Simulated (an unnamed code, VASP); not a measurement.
## FePb2O4: VASP beside the unnamed code

```
Fe Pb O
1.0
     5.44461    0.00000    0.00000
    -2.72230    4.71517    0.00000
     0.00000    0.00000    6.21037
Fe Pb O
1 2 4
Direct
  0.00000 0.00000 0.00000
  0.33333 0.66667 0.00000
  0.66667 0.33333 0.00000
  0.33333 0.66667 0.60373
  0.66667 0.33333 0.60373
  0.66667 0.33333 0.39627
  0.33333 0.66667 0.39627
```

Alike in both runs: functional PBE; k mesh 3 × 3 × 3; occupations gaussian, width 0.15 eV; collinear spin.

The unnamed code relaxed the structure, and its values are those at the end. VASP's run is a single point on that final structure, the one shown.

```csv
,VASP,unnamed code
version,VASP 6.6.1,unnamed code
potentials or method,"VASP PAW PBE potentials, release 64 (Fe, Pb_d, O)","scalar-relativistic, plane waves, PAW"
plane-wave cutoff (eV),520,420
valence electrons in the cell,60,68
```

VASP gave:

```
gap on the k mesh at the Fermi level (eV)                     : none
pressure (GPa)                                                : 0.1
rms of the force components (eV/Å)                            : 0.171
net moment per atom (μB)                                      : 0.75
size of the moment on the site where the two differ most (μB) : 0.50
```

Which values does the unnamed code return?

gap on the k mesh at the Fermi level (eV): none; pressure (GPa): 0.1; rms of the force components (eV/Å): 0.000; net moment per atom (μB): 0.75; size of the moment on the site where the two differ most (μB): 0.36.

Site moments also hang on the region over which each program counts them. A gap of «none» marks a metal or a gap that the smearing closes. VASP's potentials hold 60 valence electrons a cell and the unnamed code's 68, so a difference there can come from the potentials and not from the codes.

The k mesh is coarse, so the values compare programs but aren't converged. Neither program's run includes spin-orbit coupling.

Run times:

- unnamed code: 127 s of wall time on 1 thread of an Intel Xeon Platinum 8259CL (Skylake/Cascade Lake), started by `dft run input.yaml --threads 1 --pin off --max-ram 2560MiB --backend cpu --events-out ev --progress --plain --runs-dir out`.

Each time is that of a single run on a host shared with other jobs, which can slow it. The unnamed code's time covers its whole relaxation, of 16 steps. The unnamed code was a development build.
